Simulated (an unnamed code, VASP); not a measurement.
## Two plane-wave programs on KAsH2O4

Contents of POSCAR:

```
KAsH2O4
1.0
   -3.8410440000      3.8410440000      3.6710750000
    3.8410440000     -3.8410440000      3.6710750000
    3.8410440000      3.8410440000     -3.6710750000
K H As O
2 4 2 8
Direct
    0.5000000000      0.5000000000      0.0000000000
    0.2500000000      0.7500000000      0.5000000000
    0.7188990000      0.6250000000      0.5938990000
    0.0311010000      0.1250000000      0.4061010000
    0.8750000000      0.2811010000      0.9061010000
    0.3750000000      0.9688990000      0.0938990000
    0.0000000000      0.0000000000      0.0000000000
    0.7500000000      0.2500000000      0.5000000000
    0.7056830000      0.7726800000      0.7487330000
    0.0239470000      0.9569500000      0.2512670000
    0.0430500000      0.2943170000      0.0669970000
    0.0443170000      0.2930500000      0.5669970000
    0.2273200000      0.9760530000      0.9330030000
    0.7260530000      0.4773200000      0.4330030000
    0.7069500000      0.2739470000      0.7512670000
    0.5226800000      0.9556830000      0.2487330000
```

Contents of INCAR.step1:

```
SYSTEM = KAsH2O4
ALGO = Normal ; EDIFF = 1E-4
ENCUT = 520 ; GGA = PE
ISMEAR = -1 ; LASPH = .True.
LCHARG = .False. ; LREAL = Auto
LWAVE = .True. ; NBANDS = 54
NELM = 100 ; PREC = Accurate
SIGMA = 0.02
```

The input INCAR.step2:

```
SYSTEM = KAsH2O4
ALGO = Normal ; EDIFF = 1E-8
ENCUT = 520 ; ISIF = 2
ISMEAR = -1 ; ISTART = 1
LASPH = .True. ; LCHARG = .False.
LEFG = .True. ; LMIXTAU = .True.
LREAL = Auto ; LWAVE = .False.
METAGGA = R2SCAN ; NBANDS = 54
NELM = 100 ; PREC = Accurate
SIGMA = 0.02
```

KPOINTS

```
k-points
0
Gamma
  5 5 5
  0 0 0
```

Input for the unnamed code:

```yaml
crystal:
  lattice:
    - [-3.841044, 3.841044, 3.671075]
    - [3.841044, -3.841044, 3.671075]
    - [3.841044, 3.841044, -3.671075]
  atoms:
    - { symbol: K, position: [0.5, 0.5, 0.0] }
    - { symbol: K, position: [0.25, 0.75, 0.5] }
    - { symbol: H, position: [0.718899, 0.625, 0.593899] }
    - { symbol: H, position: [0.031101, 0.125, 0.406101] }
    - { symbol: H, position: [0.875, 0.281101, 0.906101] }
    - { symbol: H, position: [0.375, 0.968899, 0.093899] }
    - { symbol: As, position: [0.0, 0.0, 0.0] }
    - { symbol: As, position: [0.75, 0.25, 0.5] }
    - { symbol: O, position: [0.705683, 0.77268, 0.748733] }
    - { symbol: O, position: [0.023947, 0.95695, 0.251267] }
    - { symbol: O, position: [0.04305, 0.294317, 0.066997] }
    - { symbol: O, position: [0.044317, 0.29305, 0.566997] }
    - { symbol: O, position: [0.22732, 0.976053, 0.933003] }
    - { symbol: O, position: [0.726053, 0.47732, 0.433003] }
    - { symbol: O, position: [0.70695, 0.273947, 0.751267] }
    - { symbol: O, position: [0.52268, 0.955683, 0.248733] }
kpoints:
  mp_grid: { grid: [5, 5, 5] }
scf:
  occupations: { method: fermi_dirac, width: 0.02 }
hamiltonian:
  xc: r2scan
  pseudopotentials: { kind: paw }
output:
  forces: true
  stress: true
  populations: true
  efg:
    quadrupole_moments_barn: { K: 0.0603, H: 0.00285783, As: 0.311, O: -0.02558 }
    contact_densities: true
```

Alike in both runs: task electric field gradients; functional r2SCAN; k mesh 5 × 5 × 5; occupations fermi-dirac, width 0.02 eV; no spin polarisation.

|  | VASP | unnamed code |
| --- | --- | --- |
| version | VASP 6.6.1 | unnamed code |
| potentials or method | VASP PAW PBE potentials, release 64 (K_sv, H, As, O) | plane-wave PAW, scalar-relativistic |
| plane-wave cutoff (eV) | 520 | 500 |
| valence electrons in the cell | 80 | 100 |

```tsv
	VASP	unnamed code	unnamed code less VASP
gap on the k mesh at the Fermi level (eV)	4.70	4.71	+0.012
pressure (GPa)	-4.1	-4.9	-0.78
traceless stress, the component that is largest in VASP (GPa)	0.09	0.17	+0.086
rms of the force components (eV/Å)	0.271	0.363	+0.0916
size of Vzz on the site where it differs most (V/Å²)	134.7	133.9	-0.84
```

VASP's potentials were made for PBE, not for r2SCAN. Atom by atom the forces differ by 0.092 eV/Å (rms over components). VASP's potentials hold 80 valence electrons a cell and the unnamed code's 100, so a difference there can come from the potentials and not from the codes.

Cost of the runs:

- unnamed code: 64 s of wall time on 1 thread of an Arm Neoverse V1, started by `dft run input.yaml --threads 1 --pin off --max-ram 2560MiB --backend cpu --events-out ev --progress --plain --runs-dir out`.

Each run was timed once on a host shared with other jobs, which can slow it. A time includes anything else that the run computed. The unnamed code was a development build.
